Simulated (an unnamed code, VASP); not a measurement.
# Two plane-wave programs on PbO2

The input INCAR:

```
PREC = Accurate ; ENCUT = 1340
EDIFF = 1E-6 ; ISMEAR = 0
SIGMA = 0.1 ; LREAL = F
LASPH = T ; NELM = 200
ALGO = Normal ; ISIF = 2
LWAVE = F ; LCHARG = T
LDAU = T ; LDAUTYPE = 2
LDAUL = -1 1 ; LDAUU = 0 8.4
LDAUJ = 0 0 ; LDAUPRINT = 1
GGA = PE ; LELF = T
LVHAR = T ; NBANDS = 20
GGA_COMPAT = F
```

The input KPOINTS:

```
regular mesh
0
Gamma
  6 6 6
```

POSCAR

```
PbO2
1.0
    0.0000000000      2.7019920000      2.7019920000
    2.7019920000      0.0000000000      2.7019920000
    2.7019920000      2.7019920000      0.0000000000
Pb O
1 2
Direct
    0.0000000000      0.0000000000      0.0000000000
    0.2500000000      0.2500000000      0.2500000000
    0.7500000000      0.7500000000      0.7500000000
```

Input for the unnamed code:

```yaml
crystal:
  lattice:
    - [0.0, 2.701992, 2.701992]
    - [2.701992, 0.0, 2.701992]
    - [2.701992, 2.701992, 0.0]
  atoms:
    - { symbol: Pb, position: [0.0, 0.0, 0.0] }
    - { symbol: O, position: [0.25, 0.25, 0.25] }
    - { symbol: O, position: [0.75, 0.75, 0.75] }
basis:
  ecutwfc: 420
kpoints:
  mp_grid: { grid: [6, 6, 6] }
hamiltonian:
  xc: pbe
  hubbard: { sites: [{ species: O, l: p, u_eff: 8.4 }] }
scf:
  occupations: { method: gaussian, width: 0.1 }
output:
  forces: true
  stress: true
  eigenvalues: true
```

Alike in both runs: task single point; functional PBE; k mesh 6 × 6 × 6; occupations gaussian, width 0.1 eV; no spin polarisation; Hubbard terms O p U = 8.4 eV.

|  | VASP | unnamed code |
| --- | --- | --- |
| version | VASP 6.6.1 | unnamed code |
| potentials or method | VASP PAW PBE potentials, release 64 (Pb_d, O_h) | scalar-relativistic, plane waves, PAW |
| plane-wave cutoff (eV) | 1340 | 420 |
| valence electrons in the cell | 26 | 26 |

The unnamed code gave:

```
gap on the k mesh at the Fermi level (eV) : none
pressure (GPa)                            : -12.1
```

Estimate VASP's values.

gap on the k mesh at the Fermi level (eV): none; pressure (GPa): 3.0.

The programs project onto different local orbitals, so the same U acts differently, and such runs can settle in different states. A gap of «none» marks a metal or a gap that the smearing closes. The unnamed code's warnings: filled band counts differ across k points.

Spin-orbit coupling is off throughout.

Run times:

- unnamed code: 4.3 s of wall time on 1 thread (processor not recorded), started by `dft run input.yaml --threads 1 --pin off --max-ram 1331MiB --backend cpu --events-out ev --progress --plain --runs-dir out`.

Each run was timed once on a host shared with other jobs, which can slow it. A time includes anything else that the run computed. The unnamed code was a development build. These times show the scale of the cost.
